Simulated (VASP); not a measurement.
# Bi2Se3 (R-3m) in VASP: notebook

Bi2Se3 is run at these levels: PBEsol; tasks: single point.

All numbers are computed with VASP 6.6.1; they aren't measurements. Logs are shortened: lines on timing, memory, paths and dates and some standing lists are left out, and cuts for length are marked.

## (1) The cell of the first run

Symmetry: R-3m, No. 166, trigonal system. Conventional cell: a = 4.029 Å, b = 4.029 Å, c = 27.851 Å, α = 90.00°, β = 90.00°, γ = 120.00°. Within 3.7 Å of Bi (site symmetry 3m) lie 6 Se at 2.77 to 2.99 Å. Se (site symmetry -3m) has 6 Bi at 2.99 Å and 12 Se at 4.03 to 4.11 Å within 4.2 Å. Se (site symmetry 3m) has 3 Bi at 2.77 Å and 3 Se at 3.42 Å within 3.7 Å.

## (2) Single point, PBEsol

File INCAR:

```
ALGO = Normal
EDIFF = 1E-6
ENCUT = 520
GGA = PS
ISIF = 2
ISMEAR = 0
LASPH = T
LCHARG = F
LREAL = F
LWAVE = F
NBANDS = 32
NELM = 60
PREC = Accurate
SIGMA = 0.01
```

File KPOINTS:

```
k-points
0
Gamma
  6 6 6
```

File POSCAR:

```
Bi2Se3
1.0
    2.0147177535      1.1631977570      9.2836842183
   -2.0147177535      1.1631977570      9.2836842183
    0.0000000000     -2.3263955139      9.2836842183
Bi Se
2 3
Direct
    0.4008000000      0.4008000000      0.4008000000
    0.5992000000      0.5992000000      0.5992000000
    0.0000000000      0.0000000000      0.0000000000
    0.2117000000      0.2117000000      0.2117000000
    0.7883000000      0.7883000000      0.7883000000
```

Potentials or basis: VASP PAW PBE potentials, release 64 (Bi_d, Se).

Command:

```sh
cat potpaw_PBE.64/Bi_d/POTCAR potpaw_PBE.64/Se/POTCAR > POTCAR
mpirun -np 1 vasp_std > vasp.out
```

OUTCAR:

```text
EDIFF = 1E-6
   ENCUT = 520
   GGA = PS
   ISIF = 2
   ISMEAR = 0
   LASPH = T
   LREAL = F
   NELM = 60
   PREC = Accurate

 ion  position               nearest neighbor table
   1  0.401  0.401  0.401-   5 2.77   5 2.77   5 2.77   3 2.99   3 2.99   3 2.99
   2  0.599  0.599  0.599-   4 2.77   4 2.77   4 2.77   3 2.99   3 2.99   3 2.99
   3  0.000  0.000  0.000-   2 2.99   1 2.99   2 2.99   2 2.99   1 2.99   1 2.99
   4  0.212  0.212  0.212-   2 2.77   2 2.77   2 2.77
   5  0.788  0.788  0.788-   1 2.77   1 2.77   1 2.77

  LATTYP: Found a trigonal (rhomboedric) cell.
 ALAT       =     9.5707319111
 COS(alpha) =     0.9113725773

  Lattice vectors:

 A1 = (   2.0147177535,   1.1631977570,   9.2836842183)
 A2 = (  -2.0147177535,   1.1631977570,   9.2836842183)
 A3 = (   0.0000000000,  -2.3263955139,   9.2836842183)

Analysis of symmetry for initial positions (statically):
=====================================================================
 Subroutine PRICEL returns:
 Original cell was already a primitive cell.

 Routine SETGRP: Setting up the symmetry group for a
 trigonal (rhombohedral) supercell.

 Subroutine GETGRP returns: Found 12 space group operations
 (whereof 12 operations were pure point group operations)
 out of a pool of 12 trial point group operations.

The static configuration has the point symmetry D_3d.

Analysis of symmetry for dynamics (positions and initial velocities):
=====================================================================
 Subroutine PRICEL returns:
 Original cell was already a primitive cell.

 Routine SETGRP: Setting up the symmetry group for a
 trigonal (rhombohedral) supercell.

 Subroutine GETGRP returns: Found 12 space group operations
 (whereof 12 operations were pure point group operations)
 out of a pool of 12 trial point group operations.

The dynamic configuration has the point symmetry D_3d.

 Subroutine INISYM returns: Found 12 space group operations
 (whereof 12 operations are pure point group operations),
 and found     1 'primitive' translations

----------------------------------------------------------------------------------------

                                     Primitive cell

  volume of cell :     130.5387

  direct lattice vectors                    reciprocal lattice vectors
     2.014717753  1.163197757  9.283684218     0.248173720  0.143283174  0.035905286
    -2.014717753  1.163197757  9.283684218    -0.248173720  0.143283174  0.035905286
     0.000000000 -2.326395514  9.283684218     0.000000000 -0.286566348  0.035905286

  length of vectors
     9.570731911  9.570731911  9.570731882     0.288806947  0.288806947  0.288806962

  position of ions in fractional coordinates (direct lattice)
     0.400800000  0.400800000  0.400800000
     0.599200000  0.599200000  0.599200000
     0.000000000  0.000000000  0.000000000
     0.211700000  0.211700000  0.211700000
     0.788300000  0.788300000  0.788300000

  ion indices of the primitive-cell ions
   primitive index   ion index
                 1           1
                 2           2
                 3           3
                 4           4
                 5           5

----------------------------------------------------------------------------------------

 KPOINTS: k-points

Automatic generation of k-mesh.
 Grid dimensions read from file:
 generate k-points for:    6    6    6

 Generating k-lattice:

  Cartesian coordinates                     Fractional coordinates (reciprocal lattice)
     0.041362287  0.023880529  0.005984214     0.166666667 -0.000000000 -0.000000000
    -0.041362287  0.023880529  0.005984214    -0.000000000  0.166666667 -0.000000000
     0.000000000 -0.047761058  0.005984214     0.000000000  0.000000000  0.166666667

  Length of vectors
     0.048134491  0.048134491  0.048134494

  Shift w.r.t. Gamma in fractional coordinates (k-lattice)
     0.000000000  0.000000000  0.000000000

 Subroutine IBZKPT returns following result:
 ===========================================

 Found     32 irreducible k-points:

 Following reciprocal coordinates:
            Coordinates               Weight
  0.000000  0.000000  0.000000      1.000000
  0.166667 -0.000000  0.000000      6.000000
  0.333333 -0.000000  0.000000      6.000000
  0.500000  0.000000  0.000000      3.000000
  0.166667  0.166667  0.000000      6.000000
  0.333333  0.166667  0.000000     12.000000
[... 16 lines left out ...]
  0.500000  0.500000  0.166667      6.000000
 -0.333333  0.500000  0.166667     12.000000
 [... further k-points ...]
   k-points           NKPTS =     32   k-points in BZ     NKDIM =     32   number of bands    NBANDS=     32
   number of dos      NEDOS =    301   number of ions     NIONS =      5
   total plane-waves  NPLWV = 373248
   dimension x,y,z NGX =    72 NGY =   72 NGZ =   72
   dimension x,y,z NGXF=   144 NGYF=  144 NGZF=  144
   ions per type =               2   3
   NGX,Y,Z   is equivalent  to a cutoff of  12.51, 12.51, 12.51 a.u.
   NGXF,Y,Z  is equivalent  to a cutoff of  25.01, 25.01, 25.01 a.u.
 SYSTEM =  unknown system
   PREC   = accura    normal or accurate (medium, high low for compatibility)
   ISTART =      0    job   : 0-new  1-cont  2-samecut
   ICHARG =      2    charge: 1-file 2-atom 10-const
   ISPIN  =      1    spin polarized calculation?
   LNONCOLLINEAR =      F non collinear calculations
   LSORBIT =      F    spin-orbit coupling
   LASPH  =      T    aspherical Exc in radial PAW
   ENCUT  =  520.0 eV  38.22 Ry    6.18 a.u.  17.80 17.80 17.80*2*pi/ulx,y,z
   NELM   =     60;   NELMIN=  2; NELMDL= -5     # of ELM steps
   EDIFF  = 0.1E-05   stopping-criterion for ELM
   LREAL  =      F    real-space projection
[... 7 lines left out ...]
   TEBEG  =    0.0;   TEEND  =   0.0 temperature during run
   PSTRESS=    0.0 pullay stress
   NELECT =      48.0000    total number of electrons
   NUPDOWN=      -1.0000    fix difference up-down
   EMIN   =  10.00;   EMAX   =-10.00  energy-range for DOS
   EFERMI =   0.00;   METHOD = LEGACY
   ISMEAR =     0;   SIGMA  =   0.01  broadening in eV -4-tet -1-fermi 0-gaus
   EFERMI_NEDOS =   21; number of points for ismear=-14 and -15
   IALGO  =     38    algorithm
   IMIX   =      4    mixing-type and parameters
     AMIX     =   0.40;   BMIX     =  1.00
     AMIX_MAG =   1.60;   BMIX_MAG =  1.00
  volume/ion in A,a.u.               =      26.11       176.18
  Fermi-wavevector in a.u.,A,eV,Ry     =   1.172849  2.216363 18.715832  1.375575
  Thomas-Fermi vector in A             =   2.309271
   LORBIT       =      0    0 simple, 1 ext, 2 COOP (PROOUT), +10 PAW based schemes
   GGA     = PS    functional components
   LHFCALC =     F    Hartree Fock is set to
   AEXX    =    0.0000 exact exchange contribution
   IVDW    =     0    specifies the selected vdW correction
   LEPSILON=     F    determine dielectric tensor
   LRPA    =     F    only Hartree local field effects (RPA)
 non-spin polarized calculation
 Gauss-broadening in eV      SIGMA  =   0.01
  energy-cutoff  :      520.00
  volume of cell :      130.54
 maximum number of plane-waves:      3545
   NGX = 35   NGY = 35   NGZ = 35

 number of electron      47.9999996 magnetization

 Free energy of the ion-electron system (eV)
  ---------------------------------------------------
  ext. energy  EPLUGINS =         0.00000000
  ---------------------------------------------------
  free energy    TOTEN  =       -21.86080739 eV

  energy without entropy =      -21.86080739  energy(sigma->0) =      -21.86080739

 E-fermi :   5.9390     XC(G=0): -10.0630

 val. band max:        5.9062822971   @ k =   0.0000   0.0000   0.0000
 cond. band min:       5.9717188860   @ k =   0.0000   0.0000   0.0000
 fundamental gap:      0.0654365889
 Fermi energy:         5.9390029906

 k-point     1 :       0.0000    0.0000    0.0000
  band No.  band energies     occupation
      1     -17.2870      2.00000
      2     -17.2870      2.00000
      3     -17.2837      2.00000
      4     -17.2837      2.00000
      5     -17.2660      2.00000
      6     -17.2624      2.00000
[... 24 lines left out ...]
     31      11.4489      0.00000
     32      12.6877      0.00000

 k-point     2 :       0.1667   -0.0000    0.0000
  band No.  band energies     occupation
      1     -17.2944      2.00000
      2     -17.2898      2.00000
      3     -17.2792      2.00000
      4     -17.2761      2.00000
      5     -17.2616      2.00000
      6     -17.2577      2.00000
[... 24 lines left out ...]
     31      10.6466      0.00000
     32      11.6073      0.00000

 k-point     3 :       0.3333   -0.0000    0.0000
  band No.  band energies     occupation
      1     -17.3118      2.00000
      2     -17.3042      2.00000
      3     -17.2707      2.00000
      4     -17.2679      2.00000
      5     -17.2660      2.00000
      6     -17.2614      2.00000
[... 24 lines left out ...]
     31      10.6355      0.00000
     32      12.2459      0.00000

 k-point     4 :       0.5000    0.0000    0.0000
  band No.  band energies     occupation
      1     -17.3212      2.00000
      2     -17.3119      2.00000
      3     -17.2716      2.00000
      4     -17.2703      2.00000
      5     -17.2649      2.00000
      6     -17.2638      2.00000
[... 24 lines left out ...]
     31      10.3457      0.00000
     32      12.0523      0.00000

 k-point     5 :       0.1667    0.1667    0.0000
  band No.  band energies     occupation
      1     -17.2944      2.00000
      2     -17.2898      2.00000
      3     -17.2792      2.00000
      4     -17.2761      2.00000
      5     -17.2616      2.00000
      6     -17.2576      2.00000
[... 584 lines left out ...]
     31      11.1474      0.00000
     32      11.6656      0.00000

 k-point    22 :      -0.1667    0.3333    0.1667
  band No.  band energies     occupation
      1     -17.3109      2.00000
      2     -17.3041      2.00000
      3     -17.2774      2.00000
      4     -17.2695      2.00000
      5     -17.2647      2.00000
      6     -17.2597      2.00000
[... 24 lines left out ...]
     31      10.5109      0.00000
     32      12.6226      0.00000

 k-point    23 :       0.5000    0.5000    0.1667
  band No.  band energies     occupation
      1     -17.3116      2.00000
      2     -17.3044      2.00000
      3     -17.2708      2.00000
      4     -17.2679      2.00000
      5     -17.2659      2.00000
      6     -17.2615      2.00000
[... 24 lines left out ...]
     31      10.5650      0.00000
     32      11.9409      0.00000

 k-point    24 :      -0.3333    0.5000    0.1667
  band No.  band energies     occupation
      1     -17.3108      2.00000
      2     -17.3042      2.00000
      3     -17.2774      2.00000
      4     -17.2695      2.00000
      5     -17.2647      2.00000
      6     -17.2597      2.00000
[... 24 lines left out ...]
     31      11.2081      0.00000
     32      12.2019      0.00000

 [... further k-points ...]
[... 5 lines left out ...]
  --------------------------------------------------------------------------------------
  -------------------------------------------------------------------------------------
  Total        4.9110901      4.9110894      4.8546411      0.0000000      0.0000000      0.0000000
  in kB       60.2766494     60.2766410     59.5838184      0.0000000      0.0000000      0.0000000
  external PRESSURE =      60.0457029 kB  Pullay stress =       0.0000000 kB

 VOLUME and BASIS-vectors are now :
 -----------------------------------------------------------------------------
  energy-cutoff  :      520.00
  volume of cell :      130.54
      direct lattice vectors                 reciprocal lattice vectors
     2.014717753  1.163197757  9.283684218     0.248173720  0.143283174  0.035905286
    -2.014717753  1.163197757  9.283684218    -0.248173720  0.143283174  0.035905286
     0.000000000 -2.326395514  9.283684218     0.000000000 -0.286566348  0.035905286

 POSITION                                       TOTAL-FORCE (eV/Angst)
 -----------------------------------------------------------------------------------
      0.00000      0.00000     11.16270         0.000000     -0.000000     -0.473992
      0.00000      0.00000     16.68835         0.000000      0.000000      0.473992
      0.00000      0.00000      0.00000         0.000000      0.000000      0.000000
      0.00000      0.00000      5.89607         0.000000     -0.000000     -0.821210
      0.00000      0.00000     21.95498         0.000000      0.000000      0.821210
 -----------------------------------------------------------------------------------
    total drift:                                0.000000      0.000000      0.000000

  FREE ENERGIE OF THE ION-ELECTRON SYSTEM (eV)
  ---------------------------------------------------
  free  energy   TOTEN  =       -21.8608073892 eV

  energy  without entropy=      -21.8608073880  energy(sigma->0) =      -21.86080739
```

Run time: 19 min. Hardware: 1 thread of Intel Xeon 8259CL, shared host; peak memory 0.74 GiB.

Results:

* Free energy: -21.8608 eV
* Pressure: 6.0 GPa
* Largest force: 0.821 eV/Å
* Band gap on the k mesh: 0.07 eV

Forces on the atoms (eV/Å):
```
Bi   0.000  0.000 -0.474
Bi   0.000  0.000  0.474
Se   0.000  0.000  0.000
Se   0.000  0.000 -0.821
Se   0.000  0.000  0.821
```

Levels at points of the mesh, in eV from the valence-band top:
```csv
k point,band 20,band 21,band 22,band 23,band 24,band 25,band 26,band 27,band 28,band 29
"(0.00, 0.00, 0.00)",-2.18,-2.18,-1.46,-1.46,0.00,0.07,1.26,1.26,2.04,2.76
"(0.50, 0.00, 0.00)",-3.49,-3.43,-2.54,-1.49,-0.64,0.67,1.83,2.80,3.28,3.64
"(0.50, 0.50, 0.00)",-2.99,-2.21,-2.15,-1.97,-1.15,1.16,1.80,2.64,3.06,3.50
"(0.50, 0.50, 0.50)",-1.91,-1.66,-1.66,-1.65,-0.50,0.48,1.62,1.62,2.08,2.35
```

Caveat: the cell stands under pressure; the PAW data sets were made with another functional, which shifts forces and pressure a little; spin-orbit coupling is left out, which moves the levels of the heavy elements. A k mesh can miss the band edges.

## (3) Single point, PBEsol

This run uses another cell than the first one, of 26.86 Å³/atom.

File INCAR:

```
SYSTEM = Bi2Se3
  PREC = Accurate
  ENCUT = 520
  EDIFF = 1E-6
  ISMEAR = 0
  SIGMA = 0.01
  LREAL = .FALSE.
  LASPH = .TRUE.
  NELM = 80
  ALGO = Normal
  ISIF = 2
  LWAVE = .FALSE.
  LCHARG = .TRUE.
  GGA = PS
  LELF = .TRUE.
  LVHAR = .TRUE.
  NBANDS = 32
```

File KPOINTS:

```
regular mesh
0
G
  6 6 6
  0 0 0
```

Changes to POSCAR since step 2:

```diff
@@ -2,5 +2,5 @@
 1.0
-    2.0147177535      1.1631977570      9.2836842183
-   -2.0147177535      1.1631977570      9.2836842183
-    0.0000000000     -2.3263955139      9.2836842183
+    2.0339985208      1.1743295124      9.3725287001
+   -2.0339985208      1.1743295124      9.3725287001
+    0.0000000000     -2.3486590247      9.3725287001
 Bi Se
```

Potentials or basis: VASP PAW PBE potentials, release 64 (Bi_d, Se).

Command:

```sh
cat potpaw_PBE.64/Bi_d/POTCAR potpaw_PBE.64/Se/POTCAR > POTCAR
mpirun -np 1 vasp_std > vasp.out
```

Run time: 20 min. Hardware: 1 thread of Intel Xeon 8259CL, shared host; peak memory 0.75 GiB.

The run converged. Its results:

| Property | Result |
| --- | --- |
| Free energy | -21.9744 eV |
| Pressure | 3.6 GPa |
| Largest force | 0.556 eV/Å |
| Band gap on the k mesh | 0.09 eV |

Forces on the atoms (eV/Å):
```
Bi   0.000  0.000 -0.371
Bi   0.000  0.000  0.371
Se   0.000  0.000  0.000
Se   0.000  0.000 -0.556
Se   0.000  0.000  0.556
```

Levels at points of the mesh, in eV from the valence-band top:
```csv
k point,band 20,band 21,band 22,band 23,band 24,band 25,band 26,band 27,band 28,band 29
"(0.00, 0.00, 0.00)",-2.07,-2.07,-1.37,-1.37,0.00,0.09,1.30,1.30,2.06,2.74
"(0.50, 0.00, 0.00)",-3.33,-3.28,-2.41,-1.40,-0.61,0.71,1.86,2.85,3.23,3.76
"(0.50, 0.50, 0.00)",-2.85,-2.10,-2.07,-1.85,-1.10,1.21,1.85,2.62,3.03,3.59
"(0.50, 0.50, 0.50)",-1.81,-1.63,-1.56,-1.56,-0.49,0.51,1.64,1.64,2.06,2.36
```

Caveat: the cell stands under pressure; the PAW data sets were made with another functional, which shifts forces and pressure a little; spin-orbit coupling is left out, which moves the levels of the heavy elements.

(Part 1 of 2 ends here.)
